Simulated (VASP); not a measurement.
Here is a VASP 6.6.1 calculation.

File POSCAR:

```
ZrO2
1.0
   -0.8918264800      5.2417205100      5.3046396200
    4.2974452700      0.0000000000      5.2928975700
    5.1892717500      5.2417205100     -0.0117420500
Zr O
8 16
Direct
    0.0091732099      0.7791011079      0.9455594309
    0.5091732099      0.2791011079      0.4455594309
    0.0548670435      0.2343266249      0.4890280873
    0.5548670435      0.7343266249      0.9890280873
    0.4451329565      0.2656733751      0.0109719127
    0.9451329565      0.7656733751      0.5109719127
    0.4908267901      0.7208988921      0.5544405691
    0.9908267901      0.2208988921      0.0544405691
    0.4505388609      0.3794092283      0.6978925668
    0.9505388609      0.8794092283      0.1978925668
    0.3019147716      0.0277619976      0.0464998454
    0.8019147716      0.5277619976      0.5464998454
    0.3683195938      0.6576857398      0.8906979375
    0.8683195938      0.1576857398      0.3906979375
    0.3900633622      0.0824575358      0.3683117385
    0.8900633622      0.5824575358      0.8683117385
    0.1099366378      0.4175424642      0.1316882615
    0.6099366378      0.9175424642      0.6316882615
    0.1316804062      0.8423142602      0.6093020625
    0.6316804062      0.3423142602      0.1093020625
    0.1980852284      0.4722380024      0.4535001546
    0.6980852284      0.9722380024      0.9535001546
    0.0494611391      0.1205907717      0.8021074332
    0.5494611391      0.6205907717      0.3021074332
```

File INCAR.step1:

```
SYSTEM = ZrO2
PREC = Accurate
ENCUT = 520
EDIFF = 1E-5
ISMEAR = -1
SIGMA = 0.01
LREAL = .False.
LASPH = .True.
NELM = 120
ALGO = Normal
ISIF = 2
LWAVE = .True.
LCHARG = .False.
GGA = PE
NBANDS = 114
GGA_COMPAT = .False.
```

File INCAR.step2:

```
SYSTEM = ZrO2
PREC = Accurate
ENCUT = 520
EDIFF = 1E-6
ISMEAR = -1
SIGMA = 0.01
LREAL = .False.
LASPH = .True.
NELM = 120
ALGO = Normal
ISIF = 2
LWAVE = .False.
LCHARG = .False.
GGA = PE
LHFCALC = .True.
AEXX = 0.25
PRECFOCK = Fast
ISTART = 1
NBANDS = 114
GGA_COMPAT = .False.
```

The input KPOINTS:

```
Automatic mesh
0
Gamma
  1 1 1
  0.25 0.25 0.25
```

Potentials or basis: VASP PAW PBE potentials, release 64 (Zr_sv, O).

Run with:

```console
$ cat potpaw_PBE.64/Zr_sv/POTCAR potpaw_PBE.64/O/POTCAR > POTCAR
$ cp INCAR.step1 INCAR
$ mpirun -np 1 vasp_std > vasp.out
$ cp INCAR.step2 INCAR
$ mpirun -np 1 vasp_std > vasp.out
```

Q: What does it give for the largest force?

A: 0.259 eV/Å.

Q: Predict the band gap on the k mesh.

A: 6.60 eV.

Q: Predict the pressure.

A: -6.8 GPa.

Forces on the atoms (eV/Å):
```
Zr   0.088  0.084  0.228
Zr   0.088  0.084  0.228
Zr   0.136  0.076  0.001
Zr   0.136  0.076  0.001
Zr  -0.136 -0.076 -0.001
Zr  -0.136 -0.076 -0.001
Zr  -0.088 -0.084 -0.228
Zr  -0.088 -0.084 -0.228
O   -0.011  0.132  0.062
O   -0.011  0.132  0.062
O    0.051  0.069  0.154
O    0.051  0.069  0.154
O   -0.122  0.017  0.067
O   -0.122  0.017  0.067
O    0.117 -0.023  0.083
O    0.117 -0.023  0.083
O   -0.117  0.023 -0.083
O   -0.117  0.023 -0.083
O    0.122 -0.017 -0.067
O    0.122 -0.017 -0.067
O   -0.051 -0.069 -0.154
O   -0.051 -0.069 -0.154
O    0.011 -0.132 -0.062
O    0.011 -0.132 -0.062
```

Caveat: the k points lie up to 0.55 Å⁻¹ apart; the PAW data sets were made with another functional, which shifts forces and pressure a little; a shifted mesh leaves out Γ, where band edges can lie. A k mesh can miss the band edges.

Time and hardware: the PBE0 single point behind this (24 atoms in its input) took 39 min on one MPI rank of AMD EPYC 9755. The host was shared with other jobs.
